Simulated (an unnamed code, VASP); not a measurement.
# BN: VASP beside the unnamed code

```
B N
1.0
     2.59039    0.00000    0.00000
    -1.29519    2.24334    0.00000
     0.00000    0.00000    5.99364
B N
2 2
Direct
  0.33333 0.66667 0.25000
  0.66667 0.33333 0.75000
  0.33333 0.66667 0.75000
  0.66667 0.33333 0.25000
```

Alike in both runs: task single point; functional LDA; k mesh 12 × 12 × 4; occupations gaussian, width 0.05 eV; no spin polarisation.

|  | VASP | unnamed code |
| --- | --- | --- |
| version | VASP 6.6.1 | unnamed code |
| potentials or method | VASP PAW LDA potentials, release 64 (B, N), cutoff 520 eV | scalar-relativistic, plane waves, PAW |
| valence electrons in the cell | 16 | 16 |

VASP gave:

* gap on the k mesh at the Fermi level (eV): 3.77
* least direct gap on the mesh (eV): 3.97
* pressure (GPa): -25.9
* traceless stress, the component that is largest in VASP (GPa): 28.43

Task: Estimate the unnamed code's values.

Result: gap on the k mesh at the Fermi level (eV): 3.78; least direct gap on the mesh (eV): 3.98; pressure (GPa): -26.4; traceless stress, the component that is largest in VASP (GPa): 29.11.

LDA's correlation is that of Perdew and Zunger in VASP and of Perdew and Wang (1992) in the unnamed code.

Run times:

- unnamed code: 1.3 s of wall time on 1 thread of an Intel Xeon 6975P-C (Granite Rapids), started by `dft run input.yaml --threads 1 --pin off --max-ram 2048MiB --backend cpu --events-out ev --progress --plain --runs-dir out`.

Each run was timed once on a host shared with other jobs, which can slow it. A time includes anything else that the run computed. The unnamed code was a development build.
